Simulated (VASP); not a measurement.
Input of a VASP 6.6.1 run:

File INCAR:

```
PREC = Accurate
ENCUT = 500
EDIFF = 1E-7
ISMEAR = 0
SIGMA = 0.1
LREAL = False
LASPH = True
NELM = 200
ALGO = Normal
ISIF = 3
LWAVE = False
LCHARG = False
GGA = PE
IBRION = 2
NSW = 100
EDIFFG = -0.01
GGA_COMPAT = False
NELMIN = 4
LMAXMIX = 6
```

Contents of KPOINTS:

```
Automatic mesh
0
Gamma
  10 10 4
```

File POSCAR:

```
Er4Se
1.0
    3.5126058975      0.0000000000      0.0000000000
    0.0000000000      3.5126058975      0.0000000000
    0.0000000000      0.0000000000     11.8058488818
Er Se
4 1
Direct
    0.5000000000      0.5000000000      0.6454557605
    0.5000000000      0.5000000000      0.3545442395
    0.0000000000      0.0000000000      0.1488973778
    0.0000000000      0.0000000000      0.8511026222
    0.5000000000      0.5000000000      0.0000000000
```

Potentials or basis: VASP PAW PBE potentials, release 64 (Er_3, Se), 4f in core.

Run with:

```bash
$ cat potpaw_PBE.64/Er_3/POTCAR potpaw_PBE.64/Se/POTCAR > POTCAR
$ mpirun -np 1 vasp_std > vasp.out
```

**Question.** Estimate the band gap on the k mesh.

**Answer.** Zero (bands 21 and 22 overlap by 0.45 eV).

**Question.** Predict the relaxed volume.

**Answer.** 29.32 Å³/atom.

**Question.** What does it give for the relaxed cell?

**Answer.** a = 3.515 Å, b = 3.515 Å, c = 11.868 Å, α = 90.00°, β = 90.00°, γ = 90.00°.

The path:
```csv
step,energy change (eV),largest force (eV/Å),pressure (GPa),volume (Å³)
1,0.0000,0.0810,0.43,145.67
2,-0.0019,0.0262,-0.17,147.31
3,-0.0020,0.0379,-0.05,146.95
4,-0.0023,0.0319,-0.03,146.88
5,-0.0026,0.0176,0.00,146.71
6,-0.0027,0.0108,0.00,146.67
7,-0.0027,0.0068,0.00,146.61
```

Caveat: spin-orbit coupling is left out, which moves the levels of the heavy elements; the 4f electrons are frozen in the core, so they carry no moment and show no levels; the run has no spin polarisation. With open d or f shells a metallic result of PBE can be an artefact of self-interaction; +U or a hybrid may open a gap.

Timing: the PBE cell relaxation behind this (5 atoms in its input) took 10 min of wall time on one MPI rank of AMD EPYC 9R45 (Zen 5). The host was shared with other jobs.
